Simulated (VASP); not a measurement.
# Zn8Se5S3 (P1) in VASP: relaxation of volume and atoms at fixed shape with PBEsol

Aim: the relaxation of volume and atoms at fixed shape of Zn8Se5S3 with PBEsol.

All numbers are computed with VASP 6.6.1; they aren't measurements. Logs are shortened: lines on timing, memory, paths and dates and some standing lists are left out, and cuts for length are marked.

## 1. The cell of the first run

The typed cell holds 64 atoms: a = 11.056 Å, b = 11.056 Å, c = 11.056 Å, α = 90.00°, β = 90.00°, γ = 90.00°.

## 2. Relaxation of volume and atoms at fixed shape, PBEsol

Input file INCAR:

```
PREC = Accurate ; ENCUT = 500
EDIFF = 1E-7 ; ISMEAR = -1
SIGMA = 0.05 ; LREAL = Auto
LASPH = T ; NELM = 120
ALGO = Normal ; ISIF = 8
LWAVE = F ; LCHARG = F
GGA = PS ; IBRION = 2
NSW = 100 ; EDIFFG = -0.03
ISYM = -1 ; GGA_COMPAT = F
NELMIN = 4 ; KPAR = 1
```

Input file KPOINTS:

```
explicit points
1
Reciprocal
  0.25000000   0.25000000   0.25000000 1
```

Input file POSCAR:

```
Zn8Se5S3
1.0
   11.0561460000      0.0000000000      0.0000000000
    0.0000000000     11.0561460000      0.0000000000
    0.0000000000      0.0000000000     11.0561460000
Zn S Se
32 12 20
Direct
    0.0028190000      0.9978540000      0.9997410000
    0.0024570000      0.9987640000      0.4988520000
    0.0002150000      0.5031430000      0.0011260000
    0.9994870000      0.5001870000      0.4967030000
    0.4977930000      0.9985240000      0.9994490000
    0.5007650000      0.9992370000      0.5054090000
    0.4987210000      0.4983940000      0.9999170000
    0.5006820000      0.4993810000      0.4988420000
    0.2501390000      0.2504990000      0.0014120000
    0.2480690000      0.2468680000      0.4998640000
    0.2508960000      0.7487560000      0.9976700000
    0.2478710000      0.7483930000      0.4992470000
    0.7492430000      0.2465330000      0.9972760000
    0.7502590000      0.2498570000      0.5037350000
    0.7486460000      0.7513210000      0.0021780000
    0.7462500000      0.7499820000      0.4984340000
    0.2465240000      0.9978270000      0.2495480000
    0.2505920000      0.0017090000      0.7493590000
    0.2513220000      0.4986870000      0.2489820000
    0.2515960000      0.4980630000      0.7519560000
    0.7456960000      0.0006650000      0.2495010000
    0.7504330000      0.0034620000      0.7474380000
    0.7467700000      0.5011680000      0.2504790000
    0.7499620000      0.4999030000      0.7505280000
    0.9962380000      0.2483080000      0.2483510000
    0.9995440000      0.2511310000      0.7516500000
    0.0006710000      0.7488000000      0.2503450000
    0.0003200000      0.7495260000      0.7517230000
    0.5005840000      0.2504370000      0.2487790000
    0.5036770000      0.2498300000      0.7508770000
    0.5008980000      0.7494780000      0.2517050000
    0.4970090000      0.7521630000      0.7509180000
    0.1268520000      0.1282490000      0.1260040000
    0.6290510000      0.1264540000      0.1274350000
    0.6232950000      0.1246240000      0.6261420000
    0.6251130000      0.6255160000      0.1262540000
    0.3717120000      0.3767320000      0.6232110000
    0.3785880000      0.8752550000      0.6230810000
    0.3759770000      0.6240830000      0.3762250000
    0.3729940000      0.6272140000      0.8757180000
    0.8746370000      0.1250970000      0.3751910000
    0.8762020000      0.1281500000      0.8730400000
    0.8781930000      0.6271550000      0.3758810000
    0.8750150000      0.6224170000      0.8708100000
    0.1239280000      0.1250670000      0.6234690000
    0.1255710000      0.6261960000      0.1266700000
    0.1245240000      0.6284710000      0.6260190000
    0.6251910000      0.6258690000      0.6255340000
    0.3752540000      0.3756650000      0.1253810000
    0.3751080000      0.8757350000      0.1270430000
    0.8748490000      0.3761140000      0.1234500000
    0.8781850000      0.3753540000      0.6256570000
    0.8759370000      0.8731640000      0.1239570000
    0.8748140000      0.8778410000      0.6271130000
    0.3769520000      0.1227590000      0.3735890000
    0.3756230000      0.1263650000      0.8735500000
    0.1274110000      0.3761610000      0.3777080000
    0.1269210000      0.3741690000      0.8730310000
    0.1250200000      0.8746270000      0.3754870000
    0.1234700000      0.8772880000      0.8723620000
    0.6271350000      0.3735720000      0.3752090000
    0.6240630000      0.3757690000      0.8764890000
    0.6272940000      0.8769560000      0.3741950000
    0.6270670000      0.8758480000      0.8766740000
```

Potentials or basis: VASP PAW PBE potentials, release 64 (Zn, S, Se).

Run with:

```sh
$ cat potpaw_PBE.64/Zn/POTCAR potpaw_PBE.64/S/POTCAR potpaw_PBE.64/Se/POTCAR > POTCAR
$ mpirun -np 4 vasp_std > vasp.out
```

OUTCAR:

```text
PREC = Accurate
   ENCUT = 500
   EDIFF = 1E-7
   ISMEAR = -1
   LREAL = Auto
   LASPH = T
   NELM = 120
   ISIF = 8
   GGA = PS
   IBRION = 2
   NSW = 100
   EDIFFG = -0.03
   ISYM = -1
   NELMIN = 4

 ion  position               nearest neighbor table
   1  0.003  0.998  1.000-  60 2.35  53 2.40  33 2.43  42 2.45
   2  0.002  0.999  0.499-  59 2.36  45 2.38  54 2.41  41 2.41
   3  0.000  0.503  0.001-  46 2.39  51 2.39  44 2.39  58 2.45
   4  0.999  0.500  0.497-  43 2.36  57 2.37  52 2.40  47 2.44
   5  0.498  0.999  0.999-  50 2.38  64 2.39  56 2.40  34 2.47
   6  0.501  0.999  0.505-  38 2.32  35 2.35  55 2.42  63 2.43
[... 56 lines left out ...]
  63  0.627  0.877  0.374-  21 2.34  16 2.36  31 2.40   6 2.43
  64  0.627  0.876  0.877-  15 2.37   5 2.39  32 2.42  22 2.43

IMPORTANT INFORMATION: All symmetrisations will be switched off!
NOSYMM: (Re-)initialisation of all symmetry stuff for point group C_1.

----------------------------------------------------------------------------------------

                                     Primitive cell

  volume of cell :    1351.4852

  direct lattice vectors                    reciprocal lattice vectors
    11.056146000  0.000000000  0.000000000     0.090447431  0.000000000  0.000000000
     0.000000000 11.056146000  0.000000000     0.000000000  0.090447431  0.000000000
     0.000000000  0.000000000 11.056146000     0.000000000  0.000000000  0.090447431

  length of vectors
    11.056146000 11.056146000 11.056146000     0.090447431  0.090447431  0.090447431

  position of ions in fractional coordinates (direct lattice)
     0.002819000  0.997854000  0.999741000
     0.002457000  0.998764000  0.498852000
     0.000215000  0.503143000  0.001126000
     0.999487000  0.500187000  0.496703000
     0.497793000  0.998524000  0.999449000
     0.500765000  0.999237000  0.505409000
[... 56 lines left out ...]
     0.627294000  0.876956000  0.374195000
     0.627067000  0.875848000  0.876674000

  ion indices of the primitive-cell ions
   primitive index   ion index
                 1           1
                 2           2
                 3           3
                 4           4
                 5           5
                 6           6
[... 56 lines left out ...]
                63          63
                64          64

----------------------------------------------------------------------------------------

 KPOINTS: explicit points

Read explicit list of k-points.

 Found      1 k-points:

[... 41 lines left out ...]
     AMIX_MAG =   1.60;   BMIX_MAG =  1.00
  volume/ion in A,a.u.               =      21.12       142.50
  Fermi-wavevector in a.u.,A,eV,Ry     =   1.232003  2.328149 20.651362  1.517832
  Thomas-Fermi vector in A             =   2.366791
   LORBIT       =      0    0 simple, 1 ext, 2 COOP (PROOUT), +10 PAW based schemes
   GGA     = PS    functional components
   LHFCALC =     F    Hartree Fock is set to
   AEXX    =    0.0000 exact exchange contribution
   IVDW    =     0    specifies the selected vdW correction
   LEPSILON=     F    determine dielectric tensor
   LRPA    =     F    only Hartree local field effects (RPA)
 conjugate gradient relaxation of ions
 non-spin polarized calculation
  energy-cutoff  :      500.00
  volume of cell :     1351.49
 maximum number of plane-waves:     34316
 NGX is ok and might be reduce to    80

--------------------------------------- Ionic step        1  -------------------------------------------

 number of electron     576.0000047 magnetization

 Free energy of the ion-electron system (eV)
  ---------------------------------------------------
  ext. energy  EPLUGINS =         0.00000000
  ---------------------------------------------------
  free energy    TOTEN  =      -224.93567138 eV

  energy without entropy =     -224.93567138  energy(sigma->0) =     -224.93567138

------------------------ aborting loop because EDIFF is reached ----------------------------------------

  FORCE on cell =-STRESS in cart. coord.  units (eV):
  Direction    XX          YY          ZZ          XY          YZ          ZX
  --------------------------------------------------------------------------------------
  -------------------------------------------------------------------------------------
  Total        5.2023601      5.1780183      5.5502367     -3.0722404     -5.1463473     -5.2941473
  in kB        6.1673656      6.1385086      6.5797712     -3.6421220     -6.1009628     -6.2761788
  external PRESSURE =       6.2952151 kB  Pullay stress =       0.0000000 kB
[... 275 lines left out ...]
  FREE ENERGIE OF THE ION-ELECTRON SYSTEM (eV)
  ---------------------------------------------------
  free  energy   TOTEN  =      -225.8898969715 eV

  energy  without entropy=     -225.8898969714  energy(sigma->0) =     -225.88989697

[... ionic steps 4 to 7 ...]

--------------------------------------- Ionic step        8  -------------------------------------------

 number of electron     576.0000010 magnetization

------------------------ aborting loop because EDIFF is reached ----------------------------------------
[... 191 lines left out ...]
--------------------------------------- Ionic step       10  -------------------------------------------

 number of electron     576.0000026 magnetization

 Free energy of the ion-electron system (eV)
  ---------------------------------------------------
  ext. energy  EPLUGINS =         0.00000000
  ---------------------------------------------------
  free energy    TOTEN  =      -226.10603664 eV

  energy without entropy =     -226.10603664  energy(sigma->0) =     -226.10603664

 E-fermi :   2.9551     XC(G=0):  -9.7346

 val. band max:        1.7261643434   @ k =   0.2500   0.2500   0.2500
 cond. band min:       4.2871911169   @ k =   0.2500   0.2500   0.2500
 fundamental gap:      2.5610267735
 Fermi energy:         2.9550607645

 k-point     1 :       0.2500    0.2500    0.2500
  band No.  band energies     occupation
      1     -11.4113      2.00000
      2     -11.1577      2.00000
      3     -11.1407      2.00000
      4     -11.1300      2.00000
      5     -10.9476      2.00000
      6     -10.9299      2.00000
[... 292 lines left out ...]
    299       5.4373      0.00000
    300       5.5000      0.00000
 [bands above 300 left out]

------------------------ aborting loop because EDIFF is reached ----------------------------------------

  FORCE on cell =-STRESS in cart. coord.  units (eV):
  Direction    XX          YY          ZZ          XY          YZ          ZX
  --------------------------------------------------------------------------------------
  -------------------------------------------------------------------------------------
  Total        0.1959736      0.1483038      0.1866761     -2.6297245     -2.6540081     -2.6736714
  in kB        0.2315822      0.1752507      0.2205953     -3.1075476     -3.1362435     -3.1594797
  external PRESSURE =       0.2091427 kB  Pullay stress =       0.0000000 kB
[... 79 lines left out ...]
  FREE ENERGIE OF THE ION-ELECTRON SYSTEM (eV)
  ---------------------------------------------------
  free  energy   TOTEN  =      -226.1060366415 eV

  energy  without entropy=     -226.1060366414  energy(sigma->0) =     -226.10603664

 reached required accuracy - stopping structural energy minimisation
```

Run time: 44 min. Hardware: 4 MPI ranks of Intel Xeon Platinum 8259CL at 2.50GHz (Skylake/Cascade Lake), shared host; peak memory 0.54 GiB.

What came out:

```
Free energy                           : -226.1060 eV
Relaxed volume                        : 21.18 Å³/atom
Relaxed cell                          : a = 11.068 Å, b = 11.068 Å, c = 11.068 Å, α = 90.00°, β = 90.00°, γ = 90.00°
Space group after relaxing (to 0.1 Å) : P2 (No. 3)
Energy gained by relaxing             : 18.3 meV/atom
Ionic steps                           : 10
Pressure after relaxing               : 0.0 GPa
Largest force after relaxing          : 0.027 eV/Å
Band gap on the k mesh                : 2.56 eV
```

Forces in eV/Å, atoms in the order of the input:
```
Zn  -0.016  0.006 -0.011
Zn  -0.001  0.009  0.005
Zn  -0.003  0.004  0.001
Zn  -0.019 -0.002  0.019
Zn   0.000  0.017  0.010
Zn  -0.001  0.019 -0.012
Zn   0.002 -0.002 -0.003
Zn   0.000  0.017 -0.005
Zn   0.009 -0.006  0.003
Zn   0.003  0.007  0.007
Zn   0.012 -0.018  0.011
Zn   0.002  0.011 -0.004
Zn  -0.007  0.011  0.001
Zn  -0.007 -0.002 -0.006
Zn   0.007 -0.007 -0.002
Zn   0.012 -0.013 -0.001
Zn   0.021  0.013  0.004
Zn   0.005  0.000  0.010
Zn   0.012  0.012 -0.010
Zn  -0.006  0.011  0.009
Zn  -0.001 -0.003  0.009
Zn   0.000 -0.005 -0.005
Zn   0.007  0.005  0.001
Zn   0.009  0.009  0.007
Zn   0.014 -0.004  0.000
Zn  -0.007 -0.004 -0.007
Zn   0.001 -0.008 -0.003
Zn  -0.002 -0.003 -0.006
Zn  -0.015 -0.009 -0.007
Zn  -0.004 -0.024  0.008
Zn  -0.006  0.001 -0.014
Zn   0.006 -0.020 -0.006
S    0.004 -0.008 -0.008
S   -0.002 -0.004  0.005
S    0.008 -0.007 -0.008
S   -0.002  0.001  0.000
S    0.009 -0.001  0.009
S    0.002  0.008  0.000
S    0.001  0.004 -0.004
S    0.006 -0.004  0.006
S   -0.006  0.002  0.010
S   -0.014 -0.006 -0.004
S   -0.003 -0.003 -0.005
S   -0.001  0.002  0.003
Se   0.002  0.001 -0.001
Se  -0.012 -0.001  0.001
Se   0.000 -0.004 -0.009
Se   0.015  0.000 -0.008
Se   0.000  0.002  0.000
Se   0.010  0.004 -0.002
Se   0.003 -0.002  0.007
Se  -0.007 -0.006 -0.001
Se  -0.008 -0.006  0.001
Se   0.002  0.002  0.003
Se   0.000  0.006  0.003
Se  -0.005  0.001 -0.002
Se  -0.004  0.018  0.013
Se  -0.007 -0.015 -0.001
Se   0.000  0.015  0.003
Se  -0.008 -0.011 -0.001
Se  -0.006  0.000 -0.013
Se   0.000  0.000 -0.007
Se  -0.002 -0.013  0.004
Se   0.000  0.003  0.000
```

Step by step:
| step | energy change (eV) | largest force (eV/Å) | pressure (GPa) | volume (Å³) |
| --- | --- | --- | --- | --- |
| 1 | 0.0000 | 1.0225 | 0.63 | 1351.49 |
| 2 | -0.7551 | 0.5512 | -0.44 | 1367.78 |
| 3 | -0.9542 | 0.3090 | -1.19 | 1381.44 |
| 4 | -1.1175 | 0.1762 | 0.35 | 1349.80 |
| 5 | -1.1203 | 0.1844 | 0.17 | 1353.28 |
| 6 | -1.1519 | 0.1073 | 0.07 | 1354.94 |
| 7 | -1.1600 | 0.0807 | 0.00 | 1356.29 |
| 8 | -1.1660 | 0.0506 | -0.01 | 1356.42 |
| 9 | -1.1684 | 0.0429 | -0.02 | 1356.56 |
| 10 | -1.1704 | 0.0265 | 0.02 | 1355.82 |

Final structure:
```xyz
64
Lattice="11.0680 0.0000 0.0000 0.0000 11.0680 0.0000 0.0000 0.0000 11.0680" Properties=species:S:1:pos:R:3 pbc="T T T"
Zn    0.0047    0.0808   11.0668
Zn   11.0207    0.0429    5.4790
Zn   11.0255    5.5754   11.0291
Zn   11.0302    5.5804    5.4809
Zn    5.5956    0.0414    0.0532
Zn    5.5506   11.0512    5.6414
Zn    5.5432    5.6294   11.0642
Zn    5.4562    5.5191    5.5356
Zn    2.7199    2.7310    0.0557
Zn    2.8178    2.8225    5.5821
Zn    2.8158    8.2642   11.0113
Zn    2.8695    8.3094    5.5342
Zn    8.2977    2.6869   11.0627
Zn    8.3015    2.6814    5.5373
Zn    8.2894    8.2293    0.0107
Zn    8.3294    8.2643    5.4941
Zn    2.7118    0.0394    2.7169
Zn    2.8200   11.0146    8.2395
Zn    2.8202    5.5766    2.8226
Zn    2.8735    5.5214    8.3016
Zn    8.2953    0.0846    2.7649
Zn    8.2943    0.0994    8.3119
Zn    8.2877    5.6121    2.7648
Zn    8.3335    5.5781    8.3443
Zn   11.0513    2.6968    2.7714
Zn   11.0300    2.7308    8.3591
Zn   11.0207    8.2700    2.8094
Zn   11.0188    8.2678    8.3530
Zn    5.6081    2.7260    2.7206
Zn    5.5471    2.7971    8.2054
Zn    5.5448    8.2172    2.7840
Zn    5.4531    8.3223    8.3108
S     1.3470    1.3883    1.3868
S     6.9496    1.3835    1.3773
S     6.9153    1.3894    6.9205
S     6.9130    6.9201    1.3858
S     4.1645    4.1614    6.9132
S     4.1683    9.6667    6.9123
S     4.1703    6.9150    4.1680
S     4.1667    6.9164    9.6661
S     9.6642    1.3848    4.1335
S     9.6738    1.3827    9.6985
S     9.6625    6.9157    4.1343
S     9.6630    6.9222    9.6998
Se    1.3800    1.3838    6.9127
Se    1.3892    6.9197    1.3841
Se    1.4095    6.9187    6.9213
Se    6.8838    6.9191    6.9195
Se    4.1733    4.1613    1.3820
Se    4.1644    9.6690    1.3880
Se    9.6623    4.1428    1.3803
Se    9.6752    4.1421    6.9143
Se    9.6700    9.7000    1.3774
Se    9.6630    9.7010    6.9209
Se    4.1712    1.3726    4.1603
Se    4.1674    1.3900    9.6689
Se    1.3798    4.1422    4.1417
Se    1.3934    4.1600    9.6835
Se    1.3879    9.6752    4.1545
Se    1.3844    9.6943    9.6808
Se    6.9258    4.1508    4.1599
Se    6.9133    4.1500    9.6903
Se    6.9148    9.6936    4.1459
Se    6.9235    9.6842    9.6812
```

Caveat: the PAW data sets were made with another functional, which shifts forces and pressure a little; a shifted mesh leaves out Γ, where band edges can lie. A k mesh can miss the band edges.
